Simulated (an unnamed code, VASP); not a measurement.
**SnO in VASP and in the unnamed code**

INCAR

```
PREC     = Accurate       # precision mode
ENCUT    = 520            # plane-wave cutoff, eV
EDIFF    = 1E-6           # SCF threshold, eV
ISMEAR   = 0              # smearing method
SIGMA    = 0.05           # smearing width, eV
LREAL    = False          # projectors in reciprocal space
LASPH    = True           # aspherical terms in the spheres
NELM     = 60             # most SCF steps
ALGO     = Normal         # electronic algorithm
ISIF     = 2              # what is computed and relaxed
LWAVE    = False          # write WAVECAR
LCHARG   = True           # write CHGCAR
LDIPOL   = True         
IDIPOL   = 3            
DIPOL    = 0.5 0.5 0.404
GGA      = PE             # functional
IVDW     = 12             # dispersion correction
LELF     = True           # ELF
LVHAR    = True         
LVACPOTAV= True         
NBANDS   = 50             # bands
```

KPOINTS

```
regular mesh
0
Gamma
  7 7 1
```

Contents of POSCAR:

```
SnO
1.0
    3.8201629585      0.0000000000      0.0000000000
    0.0000000000      3.8201629585      0.0000000000
    0.0000000000      0.0000000000     22.2260830948
Sn O
4 4
Direct
    0.7500000000      0.2500000000      0.2024648239
    0.2500000000      0.7500000000      0.3087832219
    0.7500000000      1.2500000000      0.5000000000
    1.2500000000      0.7500000000      0.6063183980
    0.2500000000      0.2500000000      0.2556240229
    0.7500000000      0.7500000000      0.2556240229
    1.2500000000      1.2500000000      0.5531591990
    0.7500000000      0.7500000000      0.5531591990
```

Input for the unnamed code:

```yaml
crystal:
  lattice:
    - [3.8201629585, 0.0, 0.0]
    - [0.0, 3.8201629585, 0.0]
    - [0.0, 0.0, 22.2260830948]
  atoms:
    - { symbol: Sn, position: [0.75, 0.25, 0.2024648239] }
    - { symbol: O, position: [0.25, 0.25, 0.2556240229] }
    - { symbol: O, position: [0.75, 0.75, 0.2556240229] }
    - { symbol: Sn, position: [0.25, 0.75, 0.3087832219] }
    - { symbol: Sn, position: [0.75, 1.25, 0.5] }
    - { symbol: O, position: [1.25, 1.25, 0.553159199] }
    - { symbol: O, position: [0.75, 0.75, 0.553159199] }
    - { symbol: Sn, position: [1.25, 0.75, 0.606318398] }
basis:
  ecutwfc: 420
kpoints:
  mp_grid: { grid: [7, 7, 1] }
hamiltonian:
  xc: pbe
  pseudopotentials: { kind: paw, paw: { folder: soft_1 } }
  dispersion: d3bj
scf:
  occupations: { method: gaussian, width: 0.05 }
output:
  forces: true
  eigenvalues: true
efield:
  axis: 3
  dipole_correction: true
  ramp_width: 0.04
```

Alike in both runs: task single point; functional PBE; dispersion D3(BJ); k mesh 7 × 7 × 1; occupations gaussian, width 0.05 eV; no spin polarisation.

```csv
,VASP,unnamed code
version,VASP 6.6.1,unnamed code
potentials or method,"VASP PAW PBE potentials, release 64 (Sn_d, O)","scalar-relativistic, plane waves, PAW"
plane-wave cutoff (eV),520,420
valence electrons in the cell,80,80
```

|  | VASP | unnamed code | unnamed code less VASP |
| --- | --- | --- | --- |
| gap on the k mesh at the Fermi level (eV) | 2.58 | 2.63 | +0.045 |
| least direct gap on the mesh (eV) | 2.60 | 2.64 | +0.044 |
| rms of the force components (eV/Å) | 0.058 | 0.027 | -0.0320 |

How long it took:

|  | VASP | unnamed code |
| --- | --- | --- |
| wall time | not given | 21 s |
| run on | 1 core | 1 thread |
| processor | Intel Xeon Platinum 8488C (Sapphire Rapids) | Arm Neoverse V2 |
| launch command | `mpirun -np 1 vasp_std > vasp.out` | `dft run input.yaml --threads 1 --pin off --max-ram 3072MiB --backend cpu --events-out ev --progress --plain --runs-dir out` |

Each time is that of a single run on a host shared with other jobs, which can slow it. A time includes anything else that the run computed. The unnamed code was a development build.
